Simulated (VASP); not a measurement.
**FeI3: single point with PBE**

Crystal: FeI3.

```xyz
8
Lattice="5.4866 0.0000 5.4866 0.0000 5.4866 5.4866 0.0000 0.0000 10.9733" Properties=species:S:1:pos:R:3 pbc="T T T"
Fe    0.0000    0.0000    0.0000
Fe    0.0000    0.0000    5.4866
I     2.7433    0.0000   10.9733
I     0.0000    0.0000    2.7433
I     0.0000    2.7433   10.9733
I     2.7433    0.0000    5.4866
I     0.0000    0.0000    8.2300
I     0.0000    2.7433    5.4866
```

```
Program             : VASP 6.6.1
Task                : single point
Functional          : PBE
Potentials or basis : VASP PAW PBE potentials, release 64 (Fe, I)
Cutoff              : 520 eV
k mesh              : 6 × 6 × 3
Occupations         : gaussian, width 0.05 eV
Spin                : collinear spin, antiferromagnetic start
Starting moments    : [3.71, -3.71, 0.0, 0.0, 0.0, 0.0, 0.0, 0.0] μB
```

```
Pressure                                              : 0.5 GPa
Band gap on the k mesh                                : zero (filled and empty bands overlap)
Net moment                                            : 0.00 μB per cell
Site moments                                          : Fe +3.30, -3.30; I +0.00 μB
Valence electrons inside the program's atomic spheres : Fe 6.65; I 4.28
```

Levels at points of the mesh, in eV from the Fermi level:
Spin up:
| k point | band 25 | band 26 | band 27 | band 28 | band 29 | band 30 | band 31 | band 32 | band 33 | band 34 |
| --- | --- | --- | --- | --- | --- | --- | --- | --- | --- | --- |
| (0.00, 0.00, 0.00) | -0.59 | -0.59 | -0.01 | -0.01 | -0.01 | 0.05 | 0.05 | 0.05 | 1.24 | 1.61 |
| (0.50, 0.00, 0.00) | -1.22 | -1.22 | -0.76 | -0.76 | -0.11 | -0.02 | 0.04 | 0.34 | 0.34 | 1.59 |
Spin down:
```
           k point  band 25  band 26  band 27  band 28  band 29  band 30  band 31  band 32  band 33  band 34
(0.00, 0.00, 0.00)    -0.59    -0.59    -0.01    -0.01    -0.01     0.05     0.05     0.05     1.24     1.61
(0.50, 0.00, 0.00)    -1.22    -1.22    -0.76    -0.76    -0.11    -0.02     0.04     0.34     0.34     1.59
```

Wall time 13 min on 1 thread of Intel Xeon 6975P-C, on a shared host, peak memory 0.97 GiB.

Caveat: spin-orbit coupling is left out, which moves the levels of the heavy elements; semilocal functionals often make such compounds metallic where correlation or magnetic order opens a gap, which also shifts bond lengths.
